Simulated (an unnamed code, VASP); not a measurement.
MgO2 in VASP and in the unnamed code

The input POSCAR:

```
MgO2
1.0
    1.5566181855      0.8987139284      3.5987982411
   -1.5566181855      0.8987139284      3.5987982411
    0.0000000000     -1.7974278569      3.5987982411
Mg O
1 2
Direct
    0.0000000000      0.0000000000      0.0000000000
    0.4287860000      0.4287860000      0.4287860000
    0.5712140000      0.5712140000      0.5712140000
```

File INCAR.step1:

```
PREC = Accurate
ENCUT = 920
ISMEAR = 0
SIGMA = 0.05
LREAL = F
LASPH = T
NELM = 120
NBANDS = 18
GGA = PE
ALGO = Normal
EDIFF = 1E-5
LWAVE = T
LCHARG = F
GGA_COMPAT = F
```

INCAR.step2

```
PREC = Accurate
ENCUT = 920
EDIFF = 1E-6
ISMEAR = 0
SIGMA = 0.05
LREAL = F
LASPH = T
NELM = 120
ALGO = Normal
ISIF = 2
LWAVE = F
LCHARG = F
METAGGA = R2SCAN
LMIXTAU = T
NBANDS = 18
ISTART = 1
GGA_COMPAT = F
```

Contents of KPOINTS:

```
regular mesh
0
Gamma
  12 12 12
```

Input for the unnamed code:

```yaml
crystal:
  lattice:
    - [1.5566181855, 0.8987139284, 3.5987982411]
    - [-1.5566181855, 0.8987139284, 3.5987982411]
    - [0.0, -1.7974278569, 3.5987982411]
  atoms:
    - { symbol: Mg, position: [0.0, 0.0, 0.0] }
    - { symbol: O, position: [0.428786, 0.428786, 0.428786] }
    - { symbol: O, position: [0.571214, 0.571214, 0.571214] }
basis:
  ecutwfc: 500
kpoints:
  mp_grid: { grid: [12, 12, 12] }
hamiltonian:
  xc: r2scan
scf:
  occupations: { method: gaussian, width: 0.05 }
output:
  forces: true
  stress: true
  eigenvalues: true
```

Change from the starting cell: strain -0.030 along x and y, +0.030 along z, atoms carried along.

Alike in both runs: task single point; functional r2SCAN; k mesh 12 × 12 × 12; occupations gaussian, width 0.05 eV; no spin polarisation.

|  | VASP | unnamed code |
| --- | --- | --- |
| version | VASP 6.6.1 | unnamed code |
| potentials or method | VASP PAW PBE potentials, release 64 (Mg_sv, O) | scalar-relativistic, plane waves, PAW |
| plane-wave cutoff (eV) | 920 | 500 |
| valence electrons in the cell | 22 | 22 |

|  | VASP | unnamed code | unnamed code less VASP |
| --- | --- | --- | --- |
| gap on the k mesh at the Fermi level (eV) | 2.21 | 2.22 | +0.014 |
| least direct gap on the mesh (eV) | 2.21 | 2.22 | +0.014 |
| pressure (GPa) | -3.6 | -4.2 | -0.64 |
| traceless stress, the component that is largest in VASP (GPa) | -15.33 | -16.08 | -0.754 |
| rms of the force components (eV/Å) | 0.518 | 0.576 | +0.0577 |

VASP's potentials were made for PBE, not for r2SCAN. Atom by atom the forces differ by 0.058 eV/Å (rms over components).

Run times:

|  | VASP | unnamed code |
| --- | --- | --- |
| wall time | not given | 5.6 s |
| run on | 1 core | 1 thread |
| processor | Intel Xeon Platinum 8488C (Sapphire Rapids) | Intel Xeon 6975P-C (Granite Rapids) |
| launch command | `mpirun -np 1 vasp_std > vasp.out` | `dft run input.yaml --threads 1 --pin off --max-ram 2560MiB --backend cpu --events-out ev --progress --plain --runs-dir out` |

Each run was timed once on a host shared with other jobs, which can slow it. A run may also have computed things that aren't shown. The unnamed code was a development build.
